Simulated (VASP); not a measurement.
# H4C2O in VASP: a series of runs, part 2 of 2

VASP 6.6.1. Earlier steps stand in the parts before.

### 3 Single point, PBE+D3(BJ)

INCAR

```
SYSTEM = H4C2O
PREC     = Accurate       ! precision mode
ENCUT    = 520            ! plane-wave cutoff, eV
EDIFF    = 1E-6           ! SCF threshold, eV
ISMEAR   = -1             ! smearing method
SIGMA    = 0.05           ! smearing width, eV
LREAL    = Auto         
LASPH    = .TRUE.         ! aspherical terms in the spheres
NELM     = 120            ! most SCF steps
ALGO     = Normal         ! electronic algorithm
ISIF     = 2              ! what is computed and relaxed
LWAVE    = .FALSE.        ! write WAVECAR
LCHARG   = .FALSE.        ! write CHGCAR
GGA      = PE             ! functional
IVDW     = 12             ! dispersion correction
NBANDS   = 68             ! bands
GGA_COMPAT= .FALSE.
```

KPOINTS

```
regular mesh
0
G
  1 1 1
  0 0 0
```

POSCAR

```
H4C2O
1.0
    8.6623910000      0.0000000000      0.0000000000
    0.0000000000      8.6623910000      0.0000000000
    0.0000000000      0.0000000000      8.6623910000
C H O
10 20 5
Direct
    0.2942836452      0.0886591243      0.2125279268
    0.2796110219      0.2304675464      0.2076909251
    0.3789138588      0.6160539278      0.1483308708
    0.2418039084      0.6494973501      0.1410926845
    0.2690019418      0.3906658104      0.6133410510
    0.3826772539      0.4615238449      0.6602565042
    0.7678134132      0.3222205047      0.5766652648
    0.8328531926      0.3245293361      0.4533505818
    0.5682495745      0.9346264790      0.7359053638
    0.4767274994      1.0071122396      0.8112887077
    0.3009677120      0.3469480886      0.2279970969
    0.3040384577     -0.0353712964      0.2151484504
    0.1153607589      0.6683720465      0.1637769526
    0.4903265161      0.5901142075      0.1000993836
    0.4895761459      0.5167857235      0.6947273565
    0.1818551021      0.3171410757      0.5884287606
    0.8839591748      0.2554952784      0.3592079831
    0.7044937131      0.3246101452      0.6855266635
    0.3880799193      1.0573524100      0.8813386512
    0.6366833360      0.8778523158      0.6483198461
    0.7712304836      0.7259196681      0.4775240462
    0.6563314909      0.5941546624      0.4967335231
    0.0223379434      0.2275584189      0.0847225668
   -0.0035556003      0.2204472183     -0.0881627255
    0.3398599763     -0.1605445887      0.5267829633
    0.2943875427      0.0101242255      0.5077697370
    0.0510020848      0.8221055826      0.4839079649
    0.0202253627      0.6423284287      0.4461470280
    0.7673170144      0.6162848110      1.0278801777
    0.8332456939      0.4599422954      0.9960644815
    0.6647125488      0.7082571082      0.4915848292
   -0.0451722856      0.2637378063      0.0049178108
    0.2564188109     -0.0973749626      0.4972530102
   -0.0239656695      0.7483615090      0.4361959648
    0.7426125189      0.5253399437      0.9600813447
```

Potentials or basis: VASP PAW PBE potentials, release 64 (C, H, O).

On the command line:

```sh
> cat potpaw_PBE.64/C/POTCAR potpaw_PBE.64/H/POTCAR potpaw_PBE.64/O/POTCAR > POTCAR
> mpirun -np 1 vasp_gam > vasp.out
```

OUTCAR:

```text
SYSTEM = H4C2O
   PREC = Accurate
   ENCUT = 520
   EDIFF = 1E-6
   ISMEAR = -1
   LREAL = Auto
   LASPH = .TRUE.
   NELM = 120
   ISIF = 2
   GGA = PE
   IVDW = 12
 IVDW          = 12

 ion  position               nearest neighbor table
   1  0.294  0.089  0.213-  12 1.08   2 1.24
   2  0.280  0.230  0.208-  11 1.04   1 1.24
   3  0.379  0.616  0.148-  14 1.08   4 1.22
   4  0.242  0.649  0.141-  13 1.12   3 1.22
   5  0.269  0.391  0.613-  16 1.01   6 1.23
[... 332 lines left out ...]
  -------------------------------------------------------------------------------------
  Total      -1.89494    -5.73463    -1.12475     0.20187    -0.67956    -1.53796
  in kB      -4.67081   -14.13523    -2.77238     0.49760    -1.67505    -3.79091
  external pressure =       -7.19 kB  Pullay stress =        0.00 kB

 VOLUME and BASIS-vectors are now :
 -----------------------------------------------------------------------------
  energy-cutoff  :      520.00
  volume of cell :      650.00
      direct lattice vectors                 reciprocal lattice vectors
     8.662391000  0.000000000  0.000000000     0.115441568  0.000000000  0.000000000
     0.000000000  8.662391000  0.000000000     0.000000000  0.115441568  0.000000000
     0.000000000  0.000000000  8.662391000     0.000000000  0.000000000  0.115441568

 POSITION                                       TOTAL-FORCE (eV/Angst)
 -----------------------------------------------------------------------------------
      2.54920      0.76800      1.84100        -0.351962      1.921720     -0.291668
      2.42210      1.99640      1.79910         0.454118     -3.564520      0.308383
      3.28230      5.33650      1.28490        -0.926453      0.353758     -1.002286
      2.09460      5.62620      1.22220        -0.964908     -0.124732      0.911675
      2.33020      3.38410      5.31300         3.762691      2.444961      1.501105
      3.31490      3.99790      5.71940        -1.171178     -0.927850     -0.704933
[... 27 lines left out ...]
      8.45479      6.48260      3.77850         0.494724     -0.601402      0.193813
      6.43280      4.55070      8.31660         1.794222      0.509635      1.760488
 -----------------------------------------------------------------------------------
    total drift:                                0.022357     -0.025645     -0.004680

  FREE ENERGIE OF THE ION-ELECTRON SYSTEM (eV)
  ---------------------------------------------------
  free  energy   TOTEN  =      -187.5416971911 eV

  energy  without entropy=     -187.5416971911  energy(sigma->0) =     -187.54169719
```

stdout:

```text
POSCAR found type information on POSCAR C H O
 POSCAR found :  3 types and      35 ions
 scaLAPACK will be used
 LDA part: xc-table for (Slater+PW92), standard interpolation
 POSCAR, INCAR and KPOINTS ok, starting setup
 FFT: planning ... GRIDC
 FFT: planning ... GRID_SOFT
 FFT: planning ... GRID
 WAVECAR not read
 entering main loop
```

It took 1.7 min on 1 thread of Intel Xeon 8481C, shared host; peak memory 0.52 GiB.

Results:

| Quantity | Value |
| --- | --- |
| Free energy | -187.5417 eV |
| Pressure | -0.7 GPa |
| Largest force | 4.732 eV/Å |
| Band gap on the k mesh | 5.01 eV |
| Dispersion energy per atom | -0.029 eV |

Forces on the atoms (eV/Å):
```
C   -0.352  1.922 -0.292
C    0.454 -3.565  0.308
C   -0.926  0.354 -1.002
C   -0.965 -0.125  0.912
C    3.763  2.445  1.501
C   -1.171 -0.928 -0.705
C   -0.792  0.269  1.319
C    0.724 -1.591 -1.105
C    0.401 -0.001 -0.763
C   -0.649  0.146  0.527
H   -0.076  1.569 -0.060
H   -0.125  0.042 -0.084
H    1.622 -0.068 -0.315
H    0.302 -0.088  0.407
H   -0.488  0.048 -0.003
H   -2.199 -1.473 -0.728
H   -0.256  1.125  0.311
H    0.389  0.158 -0.474
H    0.152  0.150  0.109
H    0.033 -0.193  0.304
H    2.284  0.410 -0.371
H    0.070  0.886 -0.109
H    0.688 -0.258  0.625
H    0.187 -0.173 -0.563
H    1.368 -0.966  0.563
H   -0.209 -0.908 -0.023
H   -0.084 -0.797 -0.419
H   -0.229  1.258  0.131
H   -0.698 -0.592 -0.988
H   -1.175 -0.009 -0.830
O   -2.330 -1.350  0.259
O   -0.792  0.553 -0.016
O   -1.209  1.842 -0.380
O    0.495 -0.601  0.194
O    1.794  0.510  1.760
```

Stress tensor (GPa, compression positive):
```
-0.47  0.05 -0.38
 0.05 -1.41 -0.17
-0.38 -0.17 -0.28
```

Caveat: the k points lie up to 0.73 Å⁻¹ apart; the atoms stand as in a frame of molecular dynamics.

### 4 Single point, PBE+D3(BJ)

INCAR

```
PREC = Accurate
ENCUT = 520
EDIFF = 1E-6
ISMEAR = -1
SIGMA = 0.05
LREAL = Auto
LASPH = T
NELM = 120
ALGO = Normal
ISIF = 2
LWAVE = F
LCHARG = F
GGA = PE
IVDW = 12
NBANDS = 68
GGA_COMPAT = F
```

KPOINTS

```
Automatic mesh
0
Gamma
  1 1 1
```

POSCAR

```
H4C2O
1.0
    8.6623910000      0.0000000000      0.0000000000
    0.0000000000      8.6623910000      0.0000000000
    0.0000000000      0.0000000000      8.6623910000
C H O
10 20 5
Direct
    0.2734118097      0.0504364211      0.2196853040
    0.3285005260      0.1639039383      0.1522558841
    0.2194775092      0.6930534537      0.0285948764
    0.1129133977      0.6954315500      0.1216523244
    0.3153055548      0.4108565406      0.7110277059
    0.3783481951      0.4782628722      0.6032514579
    0.9078671235      0.3157557769      0.5351871094
    0.9630828255      0.2517318833      0.4268451978
    0.5459462636      0.8950646536      0.6814284878
    0.4521499895      0.9827078921      0.7396572147
    0.3667463175      0.2870800914      0.1450523302
    0.2630105245     -0.0636083040      0.2608286788
    0.0134373985      0.6754947912      0.2056129768
    0.3089678127      0.7134058022     -0.0511867913
    0.4460315864      0.5330860729      0.5176399911
    0.2428197942      0.3645529277      0.8086681841
    1.0018481041      0.2078987199      0.3203849838
    0.8574422466      0.3807262914      0.6361753931
    0.3757853923      1.0499987821      0.8146942340
    0.6314192005      0.8260421401      0.6140106121
    0.8164027692      0.6692378582      0.4878214341
    0.7043898157      0.7417467071      0.3656149901
    0.0884166970      0.1575200196      0.0491319314
    0.0201676419      0.1482269734     -0.1084342649
    0.1737280157      0.0340898950      0.6454453511
    0.0149612272      0.1310954447      0.6166542240
    0.0209411004      0.8353005539      0.6405506286
    0.0854613928      0.6632118084      0.6408161442
    0.9507536660      0.6160077512      0.8743313480
    0.9344186842      0.4542394819      0.9135814811
    0.7029929727      0.6751946431      0.4601616344
    0.0075037019      0.2009606816     -0.0124446010
    0.0739749568      0.0606068232      0.6843722478
    0.0078384825      0.7320149829      0.6044405061
    0.8729229609      0.5431294893      0.9005365840
```

On the command line:

```sh
> cat potpaw_PBE.64/C/POTCAR potpaw_PBE.64/H/POTCAR potpaw_PBE.64/O/POTCAR > POTCAR
> mpirun -np 1 vasp_gam > vasp.out
```

Wall time 74 s (1 thread of Intel Xeon 8481C, shared host); peak memory 0.52 GiB.

Results (log left out):

- Free energy: -187.7506 eV
- Pressure: -0.8 GPa
- Largest force: 3.898 eV/Å
- Band gap on the k mesh: 4.90 eV
- Dispersion energy per atom: -0.030 eV

Forces in eV/Å, atoms in the order of the input:
```
C    1.481  1.951 -1.456
C   -0.542  0.221  1.635
C   -1.608  0.311  1.428
C   -0.528 -0.733  0.422
C   -0.486  0.514 -0.048
C   -0.991 -1.164  1.895
C   -1.594  2.043  2.912
C    0.227 -0.292 -1.290
C    0.107  0.282 -0.344
C    0.053 -0.279  0.512
H   -0.387 -1.371 -0.372
H   -0.454 -0.749  0.236
H    1.624  0.388 -1.353
H    0.670 -0.015 -0.547
H    0.371  0.263 -0.461
H    1.019  0.445 -1.311
H    0.370 -0.455 -0.589
H    0.634 -0.857 -1.198
H    0.489 -0.328 -0.561
H   -0.843  0.361  0.584
H   -1.067  0.122  0.034
H   -0.111 -0.759  0.938
H    0.723 -0.255  0.669
H    0.041 -0.671 -1.264
H    0.747  0.304 -0.629
H    0.679 -0.188 -0.277
H    0.426  1.133  0.628
H    0.923 -0.299  0.369
H    0.530  1.235 -0.309
H    0.676 -1.908  0.624
O    1.358  0.686 -0.952
O   -0.699  1.014  0.393
O   -1.148 -0.536  1.096
O   -1.351 -0.829 -1.183
O   -1.338  0.411 -0.233
```

Stress tensor (GPa, compression positive):
```
-1.07 -0.34  1.04
-0.34 -0.34  0.42
 1.04  0.42 -0.89
```

Levels at points of the mesh, in eV from the valence-band top:
```csv
k point,band 43,band 44,band 45,band 46,band 47,band 48
"(0.00, 0.00, 0.00)",-0.21,-0.12,0.00,4.90,5.25,5.33
```

Caveat: the k points lie up to 0.73 Å⁻¹ apart.

### 5 Overview

| cell | gap on the mesh (eV) | pressure (GPa) | largest force (eV/Å) |
| --- | --- | --- | --- |
| as given, atomic positions A | 4.91 | -1.0 | 4.25 |
| as given, atomic positions B | 5.01 | -0.7 | 4.73 |
| as given, atomic positions C | 4.90 | -0.8 | 3.90 |

Alike in all rows: task single point; level PBE+D3(BJ); potentials or basis VASP PAW PBE potentials, release 64 (C, H, O); no spin polarisation; k mesh 1 × 1 × 1; cutoff (eV) 520; smearing fermi-dirac 0.05 eV.

Caveats: all runs use coarse meshes; the atoms stand as in a frame of molecular dynamics (at least some runs).

Total energies depend on the potentials used, so only differences within one code and one set of settings carry meaning.
